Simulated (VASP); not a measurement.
# AlRu (Pm-3m) in VASP: vibrations by perturbation theory with PBE

Aim: the vibrations by perturbation theory of AlRu with PBE.

Program: VASP 6.6.1. These are calculated values, not measurements. Logs are shortened: lines on timing, memory, paths and dates and some standing lists are left out, and cuts for length are marked.

## 1. The cell of the first run

The structure is cubic, space group Pm-3m (No. 221). The conventional cell has a = 3.003 Å, b = 3.003 Å, c = 3.003 Å, α = 90.00°, β = 90.00°, γ = 90.00°. Al (site symmetry m-3m) has 8 Ru at 2.60 Å and 6 Al at 3.00 Å within 3.4 Å. Ru (site symmetry m-3m) has 8 Al at 2.60 Å and 6 Ru at 3.00 Å within 3.4 Å.

## 2. Vibrations by perturbation theory, PBE

The input, INCAR:

```
SYSTEM = AlRu
PREC = Accurate
ENCUT = 500
EDIFF = 1E-8
ISMEAR = 1
SIGMA = 0.2
LREAL = .False.
LASPH = .True.
NELM = 120
ALGO = Normal
ISIF = 2
LWAVE = .False.
LCHARG = .False.
GGA = PE
NBANDS = 16
IBRION = 8
NSW = 1
GGA_COMPAT = .False.
```

The input, KPOINTS:

```
regular mesh
0
Gamma
  12 12 12
  0 0 0
```

The input, POSCAR:

```
AlRu
1.0
    3.0032115234      0.0000000000      0.0000000000
    0.0000000000      3.0032115234      0.0000000000
    0.0000000000      0.0000000000      3.0032115234
Al Ru
1 1
Direct
    0.0000000000      0.0000000000      0.0000000000
    0.5000000000      0.5000000000      0.5000000000
```

Potentials or basis: VASP PAW PBE potentials, release 64 (Al, Ru_pv).

On the command line:

```
cat potpaw_PBE.64/Al/POTCAR potpaw_PBE.64/Ru_pv/POTCAR > POTCAR
mpirun -np 1 vasp_std > vasp.out
```

OUTCAR:

```text
SYSTEM = AlRu
   PREC = Accurate
   ENCUT = 500
   EDIFF = 1E-8
   ISMEAR = 1
   LREAL = .False.
   LASPH = .True.
   NELM = 120
   ISIF = 2
   GGA = PE
   IBRION = 8
   NSW = 1

 ion  position               nearest neighbor table
   1  0.000  0.000  0.000-   2 2.60   2 2.60   2 2.60   2 2.60   2 2.60   2 2.60   2 2.60   2 2.60

   2  0.500  0.500  0.500-   1 2.60   1 2.60   1 2.60   1 2.60   1 2.60   1 2.60   1 2.60   1 2.60

  LATTYP: Found a simple cubic cell.
 ALAT       =     3.0032115234

  Lattice vectors:

 A1 = (   3.0032115234,   0.0000000000,   0.0000000000)
 A2 = (   0.0000000000,   3.0032115234,   0.0000000000)
 A3 = (   0.0000000000,   0.0000000000,   3.0032115234)

Analysis of symmetry for initial positions (statically):
=====================================================================
 Subroutine PRICEL returns:
 Original cell was already a primitive cell.

 Routine SETGRP: Setting up the symmetry group for a
 simple cubic supercell.

 Subroutine GETGRP returns: Found 48 space group operations
 (whereof 48 operations were pure point group operations)
 out of a pool of 48 trial point group operations.

The static configuration has the point symmetry O_h .

Analysis of symmetry for dynamics (positions and initial velocities):
=====================================================================
 Subroutine PRICEL returns:
 Original cell was already a primitive cell.

 Routine SETGRP: Setting up the symmetry group for a
 simple cubic supercell.

 Subroutine GETGRP returns: Found 48 space group operations
 (whereof 48 operations were pure point group operations)
 out of a pool of 48 trial point group operations.

The dynamic configuration has the point symmetry O_h .

 Subroutine INISYM returns: Found 48 space group operations
 (whereof 48 operations are pure point group operations),
 and found     1 'primitive' translations

----------------------------------------------------------------------------------------

                                     Primitive cell

  volume of cell :      27.0868

  direct lattice vectors                    reciprocal lattice vectors
     3.003211523  0.000000000  0.000000000     0.332976879  0.000000000  0.000000000
     0.000000000  3.003211523  0.000000000     0.000000000  0.332976879  0.000000000
     0.000000000  0.000000000  3.003211523     0.000000000  0.000000000  0.332976879

  length of vectors
     3.003211523  3.003211523  3.003211523     0.332976879  0.332976879  0.332976879

  position of ions in fractional coordinates (direct lattice)
     0.000000000  0.000000000  0.000000000
     0.500000000  0.500000000  0.500000000

  ion indices of the primitive-cell ions
   primitive index   ion index
                 1           1
                 2           2

----------------------------------------------------------------------------------------

 KPOINTS: regular mesh

Automatic generation of k-mesh.
 Grid dimensions read from file:
 generate k-points for:   12   12   12

 Generating k-lattice:

  Cartesian coordinates                     Fractional coordinates (reciprocal lattice)
     0.027748073  0.000000000  0.000000000     0.083333333  0.000000000  0.000000000
     0.000000000  0.027748073  0.000000000     0.000000000  0.083333333  0.000000000
     0.000000000  0.000000000  0.027748073     0.000000000  0.000000000  0.083333333

  Length of vectors
     0.027748073  0.027748073  0.027748073

  Shift w.r.t. Gamma in fractional coordinates (k-lattice)
     0.000000000  0.000000000  0.000000000

 Subroutine IBZKPT returns following result:
 ===========================================

 Found     84 irreducible k-points:

 Following reciprocal coordinates:
            Coordinates               Weight
  0.000000  0.000000  0.000000      1.000000
  0.083333  0.000000  0.000000      6.000000
  0.166667  0.000000  0.000000      6.000000
  0.250000  0.000000  0.000000      6.000000
  0.333333  0.000000  0.000000      6.000000
  0.416667  0.000000  0.000000      6.000000
[... 16 lines left out ...]
  0.333333  0.333333  0.000000     12.000000
  0.416667  0.333333  0.000000     24.000000
 [... further k-points ...]
   k-points           NKPTS =     84   k-points in BZ     NKDIM =     84   number of bands    NBANDS=     16
   number of dos      NEDOS =    301   number of ions     NIONS =      2
   total plane-waves  NPLWV =  13824
   dimension x,y,z NGX =    24 NGY =   24 NGZ =   24
   dimension x,y,z NGXF=    48 NGYF=   48 NGZF=   48
   ions per type =               1   1
   NGX,Y,Z   is equivalent  to a cutoff of  13.29, 13.29, 13.29 a.u.
   NGXF,Y,Z  is equivalent  to a cutoff of  26.57, 26.57, 26.57 a.u.
 SYSTEM =  AlRu
   PREC   = accura    normal or accurate (medium, high low for compatibility)
   ISTART =      0    job   : 0-new  1-cont  2-samecut
   ICHARG =      2    charge: 1-file 2-atom 10-const
   ISPIN  =      1    spin polarized calculation?
   LNONCOLLINEAR =      F non collinear calculations
   LSORBIT =      F    spin-orbit coupling
   LASPH  =      T    aspherical Exc in radial PAW
   ENCUT  =  500.0 eV  36.75 Ry    6.06 a.u.   5.48  5.48  5.48*2*pi/ulx,y,z
   NELM   =    120;   NELMIN=  2; NELMDL= -5     # of ELM steps
   EDIFF  = 0.1E-07   stopping-criterion for ELM
   LREAL  =      F    real-space projection
   EDIFFG = 0.1E-06   stopping-criterion for IOM
   NSW    =      1    number of steps for IOM
   IBRION =      8    ionic relax: 0-MD 1-quasi-New 2-CG
   NFREE  =      0    steps in history (QN), initial steepest desc. (CG)
   ISIF   =      2    stress and relaxation
   ISYM   =      2    0-nonsym 1-usesym 2-fastsym
   POTIM  = 0.5000    time-step for ionic-motion
   TEBEG  =    0.0;   TEEND  =   0.0 temperature during run
   PSTRESS=    0.0 pullay stress
   NELECT =      17.0000    total number of electrons
   NUPDOWN=      -1.0000    fix difference up-down
   EMIN   =  10.00;   EMAX   =-10.00  energy-range for DOS
   EFERMI =   0.00;   METHOD = LEGACY
   ISMEAR =     1;   SIGMA  =   0.20  broadening in eV -4-tet -1-fermi 0-gaus
   EFERMI_NEDOS =   21; number of points for ismear=-14 and -15
   IALGO  =     38    algorithm
   IMIX   =      4    mixing-type and parameters
     AMIX     =   0.40;   BMIX     =  1.00
     AMIX_MAG =   1.60;   BMIX_MAG =  1.00
  volume/ion in A,a.u.               =      13.54        91.40
  Fermi-wavevector in a.u.,A,eV,Ry     =   1.401647  2.648728 26.730188  1.964613
  Thomas-Fermi vector in A             =   2.524487
   LORBIT       =      0    0 simple, 1 ext, 2 COOP (PROOUT), +10 PAW based schemes
   GGA     = PE    functional components
   LHFCALC =     F    Hartree Fock is set to
   AEXX    =    0.0000 exact exchange contribution
   IVDW    =     0    specifies the selected vdW correction
   LEPSILON=     F    determine dielectric tensor
   LRPA    =     F    only Hartree local field effects (RPA)
 non-spin polarized calculation
 Methfessel and Paxton  Order N= 1 SIGMA  =   0.20
  energy-cutoff  :      500.00
  volume of cell :       27.09
 maximum number of plane-waves:       715
 NGX is ok and might be reduce to    24

--------------------------------------- Ionic step        1  -------------------------------------------

 number of electron      16.9999996 magnetization

 Free energy of the ion-electron system (eV)
  ---------------------------------------------------
  ext. energy  EPLUGINS =         0.00000000
  ---------------------------------------------------
  free energy    TOTEN  =       -14.26476823 eV

  energy without entropy =      -14.26600461  energy(sigma->0) =      -14.26518036

 E-fermi :  10.5329     XC(G=0): -12.5074

 val. band max:       10.5327633880   @ k =   0.0833   0.0833   0.0000
 cond. band min:      10.5335902383   @ k =   0.4167   0.3333   0.1667
 fundamental gap:      0.0008268502
 Fermi energy:        10.5328857185

 k-point     1 :       0.0000    0.0000    0.0000
  band No.  band energies     occupation
      1     -31.2165      2.00000
      2     -31.2165      2.00000
      3     -31.2165      2.00000
      4       0.9466      2.00000
      5       7.0503      2.00000
      6       7.0503      2.00000
[... 433 lines left out ...]
      3     -31.1876      2.00000
      4       4.5845      2.00000
      5       6.6865      2.00000
      6       8.6674      2.00000
[... 8 lines left out ...]
     15      22.8467      0.00000
     16      25.6323      0.00000

 [... further k-points ...]

------------------------ aborting loop because EDIFF is reached ----------------------------------------

  FORCE on cell =-STRESS in cart. coord.  units (eV):
  Direction    XX          YY          ZZ          XY          YZ          ZX
  --------------------------------------------------------------------------------------
  -------------------------------------------------------------------------------------
  Total       -0.0064551     -0.0064551     -0.0064551      0.0000000      0.0000000     -0.0000000
  in kB       -0.3818198     -0.3818198     -0.3818198      0.0000000      0.0000000     -0.0000000
  external PRESSURE =      -0.3818198 kB  Pullay stress =       0.0000000 kB

 VOLUME and BASIS-vectors are now :
 -----------------------------------------------------------------------------
  energy-cutoff  :      500.00
  volume of cell :       27.09
      direct lattice vectors                 reciprocal lattice vectors
     3.003211523  0.000000000  0.000000000     0.332976879  0.000000000  0.000000000
     0.000000000  3.003211523  0.000000000     0.000000000  0.332976879  0.000000000
     0.000000000  0.000000000  3.003211523     0.000000000  0.000000000  0.332976879

 POSITION                                       TOTAL-FORCE (eV/Angst)
 -----------------------------------------------------------------------------------
      0.00000      0.00000      0.00000         0.000000      0.000000      0.000000
      1.50161      1.50161      1.50161         0.000000      0.000000      0.000000
 -----------------------------------------------------------------------------------
    total drift:                                0.000000     -0.000000     -0.000000

  FREE ENERGIE OF THE ION-ELECTRON SYSTEM (eV)
  ---------------------------------------------------
  free  energy   TOTEN  =       -14.2647682313 eV

  energy  without entropy=      -14.2660046072  energy(sigma->0) =      -14.26518036

[... ionic steps 2 to 3 ...]

--------------------------------------- Ionic step        4  -------------------------------------------

------------------------ aborting loop because EDIFF is reached ----------------------------------------

[... ionic steps 5 to 6 ...]

--------------------------------------- Ionic step        7  -------------------------------------------

 Free energy of the ion-electron system (eV)
  ---------------------------------------------------
  ---------------------------------------------------
  free energy    TOTEN  =        -0.65106025 eV

  energy without entropy =       -0.65106025

------------------------ aborting loop because EDIFF is reached ----------------------------------------

 INTERNAL STRAIN TENSOR  FOR ION    2  DIRECTION 1   (eV/Angst):
 -----------------------------------------------------------------------------
     0.05372 -0.00000  0.00000
     0.00000 -0.00577 -0.00000
     0.00000 -0.00000 -0.00577

 INTERNAL STRAIN TENSOR FOR ION    2 for displacements in x,y,z  (eV/Angst):
          X           Y           Z          XY          YZ          ZX
  --------------------------------------------------------------------------------
  x     0.00000     0.00000     0.00000     0.00000     0.00000     0.00000
  y     0.00000     0.00000     0.00000     0.00000     0.00000     0.00000
  z     0.00000     0.00000     0.00000     0.00000     0.00000     0.00000

 SECOND DERIVATIVES (NOT SYMMETRIZED)
 ------------------------------------
               1X          1Y          1Z          2X          2Y          2Z
  1X    -7.485109    0.000000    0.000000    7.485109   -0.000000    0.000000
  1Y     0.000000   -7.485109   -0.000000   -0.000000    7.485109    0.000000
  1Z    -0.000000   -0.000000   -7.485109    0.000000    0.000000    7.485109
  2X     7.478652    0.000000   -0.000000   -7.478652   -0.000000    0.000000
  2Y     0.000000    7.478652    0.000000   -0.000000   -7.478652   -0.000000
  2Z     0.000000    0.000000    7.478652   -0.000000   -0.000000   -7.478652

 Eigenvectors and eigenvalues of the dynamical matrix
 ----------------------------------------------------

   1 f  =    9.267480 THz    58.229295 2PiTHz  309.129860 cm-1    38.327201 meV
             X         Y         Z           dx          dy          dz
      0.000000  0.000000  0.000000    -0.888503   -0.000000    0.000000
      1.501606  1.501606  1.501606     0.458870    0.000000    0.000000
[... 21 lines left out ...]
   6 f/i=    0.001631 THz     0.010245 2PiTHz    0.054389 cm-1     0.006743 meV
             X         Y         Z           dx          dy          dz
      0.000000  0.000000  0.000000     0.000000    0.295149   -0.351353
      1.501606  1.501606  1.501606     0.000000    0.571492   -0.680320

--------------------------------------------------------------------------------------------------------

 ELASTIC MODULI CONTR FROM IONIC RELAXATION (kBar)
 Direction    XX          YY          ZZ          XY          YZ          ZX
 --------------------------------------------------------------------------------
 XX           0.0000      0.0000      0.0000      0.0000      0.0000      0.0000
 YY           0.0000      0.0000      0.0000      0.0000      0.0000      0.0000
 ZZ           0.0000      0.0000      0.0000      0.0000      0.0000      0.0000
 XY           0.0000      0.0000      0.0000      0.0000      0.0000      0.0000
 YZ           0.0000      0.0000      0.0000      0.0000      0.0000      0.0000
 ZX           0.0000      0.0000      0.0000      0.0000      0.0000      0.0000
 --------------------------------------------------------------------------------
```

Run time: 2.8 min. Hardware: 1 thread of Intel Xeon 8481C, shared host; peak memory 0.32 GiB.

Results:

| Property | Result |
| --- | --- |
| Highest phonon frequency at Γ | 309 cm⁻¹ |

Phonon frequencies in cm⁻¹ (negative: imaginary):
```tsv
q point	frequencies
(0.000, 0.000, 0.000)	0 0 0 309 309 309
```
